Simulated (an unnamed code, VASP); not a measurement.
## Mn2S3: VASP beside the unnamed code

```
Mn S
1.0
     1.74127    1.00532    8.85567
    -1.74127    1.00532    8.85567
     0.00000   -2.01064    8.85567
Mn S
2 3
Direct
  0.39220 0.39220 0.39220
  0.60780 0.60780 0.60780
  0.00000 0.00000 0.00000
  0.22887 0.22887 0.22887
  0.77113 0.77113 0.77113
```

Alike in both runs: functional PBE; k mesh 6 × 6 × 6; occupations gaussian, width 0.1 eV; collinear spin.

The unnamed code relaxed the structure, and its values are those at the end. VASP's run is a single point on that final structure, the one shown.

|  | VASP | unnamed code |
| --- | --- | --- |
| version | VASP 6.6.1 | unnamed code |
| potentials or method | VASP PAW PBE potentials, release 64 (Mn_pv, S), cutoff 520 eV | scalar-relativistic, plane waves, PAW |
| valence electrons in the cell | 44 | 48 |

The unnamed code gave:

```
gap on the k mesh at the Fermi level (eV)                     : none
pressure (GPa)                                                : 0.0
rms of the force components (eV/Å)                            : 0.004
net moment per atom (μB)                                      : 1.54
size of the moment on the site where the two differ most (μB) : 3.46
```

Task: Estimate VASP's values.

Result: gap on the k mesh at the Fermi level (eV): none; pressure (GPa): -0.1; rms of the force components (eV/Å): 0.007; net moment per atom (μB): 1.54; size of the moment on the site where the two differ most (μB): 3.63.

Site moments also hang on the region over which each program counts them. A gap of «none» marks a metal or a gap that the smearing closes. VASP's potentials hold 44 valence electrons a cell and the unnamed code's 48, so a difference there can come from the potentials and not from the codes.

Cost of the runs:

|  | VASP | unnamed code |
| --- | --- | --- |
| wall time | not given | 123 s |
| run on | 1 core | 1 thread |
| processor | Intel Xeon Platinum 8488C (Sapphire Rapids) | Intel Xeon Platinum 8259CL (Skylake/Cascade Lake) |
| launch command | `mpirun -np 1 vasp_std > vasp.out` | `dft run input.yaml --threads 1 --pin off --max-ram 2560MiB --backend cpu --events-out ev --progress --plain --runs-dir out` |

Each time is that of a single run on a host shared with other jobs, which can slow it. The unnamed code's time covers its whole relaxation, of 6 steps. The unnamed code was a development build. These times show the scale of the cost.
